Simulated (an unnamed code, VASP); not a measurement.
## Two plane-wave programs on W

File INCAR:

```
PREC = Accurate
ENCUT = 500
EDIFF = 1E-6
ISMEAR = 0
SIGMA = 0.1
LREAL = F
LASPH = T
NELM = 120
ALGO = Normal
ISIF = 2
LWAVE = F
LCHARG = F
NBANDS = 13
GGA_COMPAT = F
```

Contents of KPOINTS:

```
regular mesh
0
Gamma
  8 8 8
```

Contents of POSCAR:

```
W
1.0
   -1.5750000000      1.5750000000      1.5750000000
    1.5750000000     -1.5750000000      1.5750000000
    1.5750000000      1.5750000000     -1.5750000000
W
1
Direct
    0.0000000000      0.0000000000      0.0000000000
```

Input for the unnamed code:

```yaml
crystal:
  lattice:
    - [-1.575, 1.575, 1.575]
    - [1.575, -1.575, 1.575]
    - [1.575, 1.575, -1.575]
  atoms:
    - { symbol: W, position: [0.0, 0.0, 0.0] }
basis:
  ecutwfc: 420
kpoints:
  mp_grid: { grid: [8, 8, 8] }
hamiltonian:
  xc: lda
  pseudopotentials: { kind: paw, paw: { folder: soft_1 } }
scf:
  occupations: { method: gaussian, width: 0.1 }
output:
  forces: true
  stress: true
  eigenvalues: true
```

Alike in both runs: task single point; functional LDA; k mesh 8 × 8 × 8; occupations gaussian, width 0.1 eV; no spin polarisation.

|  | VASP | unnamed code |
| --- | --- | --- |
| version | VASP 6.6.1 | unnamed code |
| potentials or method | VASP PAW LDA potentials, release 64 (W_sv), cutoff 500 eV | scalar-relativistic, plane waves, PAW |
| valence electrons in the cell | 14 | 14 |

|  | VASP | unnamed code | unnamed code less VASP |
| --- | --- | --- | --- |
| gap on the k mesh at the Fermi level (eV) | none | none | - |
| pressure (GPa) | -2.0 | -3.8 | -1.80 |

LDA's correlation is that of Perdew and Zunger in VASP and of Perdew and Wang (1992) in the unnamed code. A gap of «none» marks a metal or a gap that the smearing closes.

Spin-orbit coupling is off throughout.

Run times:

|  | unnamed code | VASP |
| --- | --- | --- |
| wall time | 0.17 s | not given |
| run on | 4 threads | 1 core |
| processor | AMD EPYC 9R45 (Zen 5) | Intel Xeon Platinum 8488C (Sapphire Rapids) |
| launch command | `dft run input.yaml --threads 4 --pin off --max-ram 12288MiB --backend cpu --events-out ev --progress --plain --runs-dir out` | `mpirun -np 1 vasp_std > vasp.out` |

Each run was timed once on a shared host, so it is rough. A run may also have computed things that aren't shown. The unnamed code was a development build.
